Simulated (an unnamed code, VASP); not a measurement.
One calculation of KBr, two programs

INCAR

```
SYSTEM = KBr
PREC = Accurate ; ENCUT = 520
EDIFF = 1E-7 ; ISMEAR = 0
SIGMA = 0.05 ; LREAL = .False.
LASPH = .True. ; NELM = 100
ALGO = Normal ; ISIF = 2
LWAVE = .False. ; LCHARG = .False.
NBANDS = 24
```

Contents of KPOINTS:

```
Automatic mesh
0
Gamma
  6 6 4
  0 0 0
```

File POSCAR:

```
KBr
1.0
    3.8939733860      0.0000000000      0.0000000000
    0.0000000000      3.8939733860      0.0000000000
    0.0000000000      0.0000000000      7.7879467721
K Br
2 2
Direct
    0.0000000000      0.0000000000      0.0000000000
    0.0000000000      0.0000000000      0.5000000000
    0.5000000000      0.5000000000      0.2500000000
    0.5000000000      0.5000000000      0.7500000000
```

Input for the unnamed code:

```yaml
crystal:
  lattice:
    - [3.893973386, 0.0, 0.0]
    - [0.0, 3.893973386, 0.0]
    - [0.0, 0.0, 7.7879467721]
  atoms:
    - { symbol: K, position: [0.0, 0.0, 0.0] }
    - { symbol: K, position: [0.0, 0.0, 0.5] }
    - { symbol: Br, position: [0.5, 0.5, 0.25] }
    - { symbol: Br, position: [0.5, 0.5, 0.75] }
basis:
  ecutwfc: 420
kpoints:
  mp_grid: { grid: [6, 6, 4] }
hamiltonian:
  xc: lda
scf:
  occupations: { method: gaussian, width: 0.05 }
output:
  forces: true
  stress: true
  eigenvalues: true
```

Change from the starting cell: mode 4 frozen in at +0.000 Å, equal normal strain along x, y and z +0.0167.

Alike in both runs: task single point; functional LDA; k mesh 6 × 6 × 4; occupations gaussian, width 0.05 eV; no spin polarisation.

|  | VASP | unnamed code |
| --- | --- | --- |
| version | VASP 6.6.1 | unnamed code |
| potentials or method | VASP PAW LDA potentials, release 64 (K_sv, Br) | scalar-relativistic, plane waves, PAW |
| plane-wave cutoff (eV) | 520 | 420 |
| valence electrons in the cell | 32 | 32 |

|  | VASP | unnamed code | unnamed code less VASP |
| --- | --- | --- | --- |
| gap on the k mesh at the Fermi level (eV) | 3.85 | 3.84 | -0.010 |
| least direct gap on the mesh (eV) | 4.15 | 4.14 | -0.011 |
| pressure (GPa) | -1.0 | -1.1 | -0.07 |

LDA's correlation is that of Perdew and Zunger in VASP and of Perdew and Wang (1992) in the unnamed code.

Time and hardware:

|  | unnamed code | VASP |
| --- | --- | --- |
| wall time | 3.8 s | not given |
| run on | 1 thread | 1 core |
| processor | Arm Neoverse V1 | Intel Xeon Platinum 8259CL (Skylake/Cascade Lake) |
| launch command | `dft run input.yaml --threads 1 --pin off --max-ram 2048MiB --backend cpu --events-out ev --progress --plain --runs-dir out` | `mpirun -np 1 vasp_std > vasp.out` |

Each time is that of a single run on a shared host, so it is rough. A run may also have computed things that aren't shown. The unnamed code was a development build. These times show the scale of the cost.
